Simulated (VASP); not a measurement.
# KSrZrSbO6: single point with r2SCAN

The system is KSrZrSbO6.

```
Zr K O Sb Sr
1.0
     4.05625    0.00000   -4.05625
    -4.05625    0.00000   -4.05625
     0.00000    8.11250    0.00000
Zr K O Sb Sr
2 2 12 2 2
Direct
  0.00000 0.00000 0.00000
  0.50000 0.50000 0.50000
  0.50000 0.00000 0.75000
  0.00000 0.50000 0.25000
  0.25623 0.74377 0.00000
  0.75623 0.24377 0.50000
  0.74377 0.25623 0.00000
  0.24377 0.75623 0.50000
  0.50000 0.50000 0.75623
  0.00000 0.00000 0.25623
  0.50000 0.50000 0.24377
  0.00000 0.00000 0.74377
  0.74377 0.74377 0.00000
  0.24377 0.24377 0.50000
  0.25623 0.25623 0.00000
  0.75623 0.75623 0.50000
  0.50000 0.50000 0.00000
  0.00000 0.00000 0.50000
  0.50000 0.00000 0.25000
  0.00000 0.50000 0.75000
```

| Property | Result |
| --- | --- |
| Program | VASP 6.6.1 |
| Task | single point |
| Functional | r2SCAN |
| Potentials or basis | VASP PAW PBE potentials, release 64 (Zr_sv, K_sv, O, Sb, Sr_sv) |
| Cutoff | 520 eV |
| k mesh | 4 × 4 × 2 |
| Occupations | gaussian, width 0.02 eV |
| Spin | no spin polarisation |

```yaml
Pressure: 0.4 GPa
Largest_force: 0.005 eV/Å
Band_gap_on_the_k_mesh: 4.11 eV
```

Forces in eV/Å, atoms in the order of the input:
```
Zr   0.000  0.000  0.000
Zr   0.000  0.000  0.000
K    0.000  0.000  0.000
K    0.000  0.000  0.000
O   -0.002  0.000  0.000
O   -0.002  0.000  0.000
O    0.002  0.000  0.000
O    0.002  0.000  0.000
O    0.000 -0.005  0.000
O    0.000 -0.005  0.000
O    0.000  0.005  0.000
O    0.000  0.005  0.000
O    0.000  0.000 -0.002
O    0.000  0.000 -0.002
O    0.000  0.000  0.002
O    0.000  0.000  0.002
Sb   0.000  0.000  0.000
Sb   0.000  0.000  0.000
Sr   0.000  0.000  0.000
Sr   0.000  0.000  0.000
```

Levels at points of the mesh, in eV from the valence-band top:
| k point | band 68 | band 69 | band 70 | band 71 | band 72 | band 73 | band 74 | band 75 | band 76 | band 77 |
| --- | --- | --- | --- | --- | --- | --- | --- | --- | --- | --- |
| (0.00, 0.00, 0.00) | -0.90 | -0.05 | 0.00 | 0.00 | 0.00 | 4.11 | 4.71 | 5.02 | 5.02 | 5.02 |
| (0.50, 0.00, 0.00) | -0.66 | -0.61 | -0.61 | -0.40 | -0.40 | 5.35 | 5.35 | 5.49 | 5.49 | 5.57 |
| (0.50, 0.50, 0.00) | -1.12 | -1.12 | -1.12 | -0.05 | -0.05 | 4.11 | 4.11 | 5.36 | 5.36 | 6.05 |
| (0.00, 0.00, 0.50) | -0.55 | -0.55 | -0.55 | -0.03 | -0.03 | 5.06 | 5.06 | 5.19 | 5.19 | 5.49 |
| (0.50, 0.00, 0.50) | -0.61 | -0.61 | -0.61 | -0.45 | -0.45 | 5.28 | 5.28 | 5.44 | 5.44 | 5.44 |
| (0.50, 0.50, 0.50) | -1.34 | -0.61 | -0.61 | -0.44 | -0.44 | 4.74 | 4.74 | 5.63 | 5.63 | 5.64 |

It took 28 min on 1 thread of Intel(R) Xeon(R) Platinum 8259CL CPU @ 2.50GHz (Skylake/Cascade Lake), on a shared host, peak memory 0.52 GiB.

Caveat: the PAW data sets were made with another functional, which shifts forces and pressure a little; spin-orbit coupling is left out, which moves the levels of the heavy elements. A k mesh can miss the band edges.
